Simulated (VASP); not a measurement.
# Al20HF in VASP: a series of runs, part 2 of 2

VASP 6.6.1.

## Step 4: Single point, PBE+D3(BJ)

The input, INCAR:

```
SYSTEM = Al20HF
ALGO = Normal
EDIFF = 1E-6
ENCUT = 520
GGA = PE
GGA_COMPAT = .False.
ISIF = 2
ISMEAR = -1
IVDW = 12
LASPH = .True.
LCHARG = .False.
LREAL = .False.
LWAVE = .False.
NBANDS = 51
NELM = 120
NELMDL = -8
PREC = Accurate
SIGMA = 0.05
```

The input, KPOINTS:

```
k-points
0
Gamma
  4 4 1
  0 0 0
```

The input, POSCAR:

```
Al20HF
1.0
    5.7275650000      0.0000000000      0.0000000000
    0.0000000000      5.7275650000      0.0000000000
    0.0000000000      0.0000000000     21.1000000000
Al F H
20 1 1
Direct
    0.0000000000      0.0000000000      0.0473934123
    0.5000000873      0.0000000000      0.0473934123
    0.0000000000      0.5000000873      0.0473934123
    0.5000000873      0.5000000873      0.0473934123
    0.2481963976      0.2499859888      0.1408047867
    0.7483516992      0.2497352714      0.1407809479
    0.2482138570      0.7502731091      0.1408265403
    0.7483010669      0.7504145304      0.1408270142
   -0.0048627995      0.0007425494      0.2350935071
    0.4960350515      0.0007484856      0.2351336967
   -0.0045621481      0.5001264935      0.2351448815
    0.4954545256      0.5003602753      0.2352181517
    0.2425680023      0.2504088561      0.3296040758
    0.7429927028      0.2505782126      0.3295022749
    0.2425629391      0.7508894268      0.3293283412
    0.7431147442      0.7513437211      0.3294917062
   -0.0097088379      0.0006721879      0.4231180095
    0.4911832515     -0.0007593105      0.4225910900
   -0.0075679630      0.5010567318      0.4227761137
    0.4907759231      0.5008329019      0.4228312322
    0.6943727395      0.3111568354      0.5638686730
    0.7279339475      0.2268883897      0.5263803791
```

Potentials or basis: VASP PAW PBE potentials, release 64 (Al, F, H).

On the command line:

```sh
> cat potpaw_PBE.64/Al/POTCAR potpaw_PBE.64/F/POTCAR potpaw_PBE.64/H/POTCAR > POTCAR
> mpirun -np 1 vasp_std > vasp.out
```

OUTCAR:

```text
SYSTEM = Al20HF
   EDIFF = 1E-6
   ENCUT = 520
   GGA = PE
   ISIF = 2
   ISMEAR = -1
   IVDW = 12
   LASPH = .True.
   LREAL = .False.
   NELM = 120
   NELMDL = -8
   PREC = Accurate
 IVDW          = 12

 ion  position               nearest neighbor table
   1  0.000  0.000  0.047-   7 2.82   5 2.82   6 2.83   8 2.83   2 2.86   3 2.86   2 2.86   3 2.86

   2  0.500  0.000  0.047-   6 2.82   8 2.82   7 2.83   5 2.83   1 2.86   4 2.86   4 2.86   1 2.86

   3  0.000  0.500  0.047-   5 2.82   7 2.82   6 2.83   8 2.83   1 2.86   4 2.86   4 2.86   1 2.86
[... 31 lines left out ...]
  19  0.992  0.501  0.423-  16 2.82  14 2.82  13 2.82  15 2.83  20 2.85  17 2.86  17 2.87  20 2.87

  20  0.491  0.501  0.423-  13 2.82  15 2.82  14 2.83  16 2.83  19 2.85  18 2.85  18 2.87  19 2.87

  21  0.694  0.311  0.564-  22 0.95
  22  0.728  0.227  0.526-  21 0.95

  LATTYP: Found a simple tetragonal cell.
 ALAT       =     5.7275650000
 C/A-ratio  =     3.6839389863

  Lattice vectors:
[... 207 lines left out ...]
 cond. band min:       1.5207184936   @ k =   0.2500   0.2500   0.0000
 fundamental gap:      0.0531906969
 Fermi energy:         1.5121575427

 k-point     1 :       0.0000    0.0000    0.0000
  band No.  band energies     occupation
      1     -23.5368      2.00000
      2      -9.4427      2.00000
      3      -8.4981      2.00000
      4      -7.0625      2.00000
      5      -6.8320      2.00000
      6      -5.0322      2.00000
[... 479 lines left out ...]
     45       3.1608      0.00000
     46       3.1663      0.00000
 [bands above 46 left out]

------------------------ aborting loop because EDIFF is reached ----------------------------------------

 Edisp (eV)   -5.32671

 E8    (eV) :    -2.4427

  FORCE on cell =-STRESS in cart. coord.  units (eV):
  Direction    XX          YY          ZZ          XY          YZ          ZX
  --------------------------------------------------------------------------------------
  -------------------------------------------------------------------------------------
  Total     -10.00520    -9.83059    -0.08839    -0.02761     0.10740     0.10120
  in kB     -23.15868   -22.75452    -0.20460    -0.06390     0.24860     0.23426
  external pressure =      -15.37 kB  Pullay stress =        0.00 kB

 VOLUME and BASIS-vectors are now :
 -----------------------------------------------------------------------------
  energy-cutoff  :      520.00
  volume of cell :      692.19
      direct lattice vectors                 reciprocal lattice vectors
     5.727565000  0.000000000  0.000000000     0.174594265  0.000000000  0.000000000
     0.000000000  5.727565000  0.000000000     0.000000000  0.174594265  0.000000000
     0.000000000  0.000000000 21.100000000     0.000000000  0.000000000  0.047393365

 POSITION                                       TOTAL-FORCE (eV/Angst)
 -----------------------------------------------------------------------------------
      0.00000      0.00000      1.00000        -0.024278      0.010106     -0.019739
      2.86378      0.00000      1.00000         0.016582      0.006042     -0.011928
      0.00000      2.86378      1.00000        -0.008327     -0.009920      0.012363
      2.86378      2.86378      1.00000         0.001246     -0.006413      0.021365
      1.42156      1.43181      2.97098        -0.000531      0.000232      0.001810
      4.28623      1.43037      2.97048         0.000201      0.000653      0.001553
[... 14 lines left out ...]
      3.97706      1.78217     11.89763        -0.049616      0.128687      0.209433
      4.16929      1.29952     11.10663         0.059499     -0.129863     -0.213766
 -----------------------------------------------------------------------------------
    total drift:                               -0.000453     -0.000248      0.000731

  FREE ENERGIE OF THE ION-ELECTRON SYSTEM (eV)
  ---------------------------------------------------
  free  energy   TOTEN  =       -84.2772302115 eV

  energy  without entropy=      -84.1647733069  energy(sigma->0) =      -84.22100176
```

OSZICAR:

```text
N       E                     dE             d eps       ncg     rms          rms(c)
DAV:   1     0.235483730525E+03    0.23548E+03   -0.22535E+04  1020   0.100E+03
DAV:   2    -0.551068442052E+02   -0.29059E+03   -0.27442E+03  1345   0.173E+02
DAV:   3    -0.815744182545E+02   -0.26468E+02   -0.25817E+02  1280   0.483E+01
DAV:   4    -0.824455301876E+02   -0.87111E+00   -0.86836E+00  1328   0.107E+01
[... 18 lines left out ...]
DAV:  23    -0.789504939098E+02   -0.54906E-04   -0.29024E-06  1080   0.468E-03    0.140E-03
DAV:  24    -0.789505087100E+02   -0.14800E-04   -0.43284E-07   744   0.186E-03    0.462E-04
DAV:  25    -0.789505151430E+02   -0.64330E-05   -0.27862E-07   728   0.130E-03    0.508E-04
DAV:  26    -0.789505169917E+02   -0.18486E-05   -0.16137E-07   744   0.841E-04    0.204E-04
DAV:  27    -0.789505170595E+02   -0.67854E-07   -0.76968E-08   704   0.659E-04
   1 F= -.84277230E+02 E0= -.84221002E+02  d E =-.112457E+00
```

stdout:

```text
POSCAR found type information on POSCAR AlF H
 POSCAR found :  3 types and      22 ions
 scaLAPACK will be used
 -----------------------------------------------------------------------------
|                                                                             |
|                                                                             |
|     You have a (more or less) 'large supercell' and for larger cells it     |
|     might be more efficient to use real-space projection operators.         |
|     Therefore, try LREAL= Auto in the INCAR file.                           |
|     Mind: For very accurate calculation, you might also keep the            |
|     reciprocal projection scheme (i.e. LREAL=.FALSE.).                      |
|                                                                             |
 -----------------------------------------------------------------------------

 LDA part: xc-table for (Slater+PW92), standard interpolation
 POSCAR, INCAR and KPOINTS ok, starting setup
 FFT: planning ... GRIDC
 FFT: planning ... GRID_SOFT
 FFT: planning ... GRID
 WAVECAR not read
 entering main loop
```

Run time: 20 min. Hardware: 1 thread of Oxide Virtual Turin-like, shared host; peak memory 0.82 GiB.

Results:

```
Free energy                : -84.2772 eV
Largest force              : 0.257 eV/Å
Band gap on the k mesh     : zero (bands 34 and 35 overlap by 0.62 eV)
Dispersion energy per atom : -0.242 eV
```

Forces in eV/Å, atoms in the order of the input:
```
Al  -0.024  0.010 -0.020
Al   0.017  0.006 -0.012
Al  -0.008 -0.010  0.012
Al   0.001 -0.006  0.021
Al  -0.001  0.000  0.002
Al   0.000  0.001  0.002
Al   0.000  0.000  0.002
Al   0.000  0.000  0.002
Al   0.000  0.001  0.000
Al   0.000  0.000  0.000
Al   0.000 -0.001  0.000
Al   0.001  0.000  0.000
Al   0.000  0.000 -0.002
Al   0.001  0.000 -0.003
Al   0.001  0.000 -0.002
Al   0.000 -0.001  0.000
Al   0.002  0.002  0.001
Al   0.001  0.002  0.002
Al   0.000 -0.001  0.000
Al   0.002  0.000  0.001
F   -0.050  0.129  0.209
H    0.059 -0.130 -0.214
```

Caveat: there is no dipole correction, which matters where the two faces differ.

## Step 5: The runs side by side

```csv
cell,gap on the mesh (eV),largest force (eV/Å)
"as given, atomic positions A",none,0.24
"as given, atomic positions B",none,0.27
"as given, atomic positions C",none,0.26
```

Alike in all rows: task single point; level PBE+D3(BJ); potentials or basis VASP PAW PBE potentials, release 64 (Al, F, H); no spin polarisation; k mesh 4 × 4 × 1; cutoff (eV) 520; smearing fermi-dirac 0.05 eV.

Caveats: there is no dipole correction, which matters where the two faces differ.

Total energies depend on the potentials used, so only differences within one code and one set of settings carry meaning.

The gap in the log of VASP goes by the Fermi energy; the results here count the filled bands.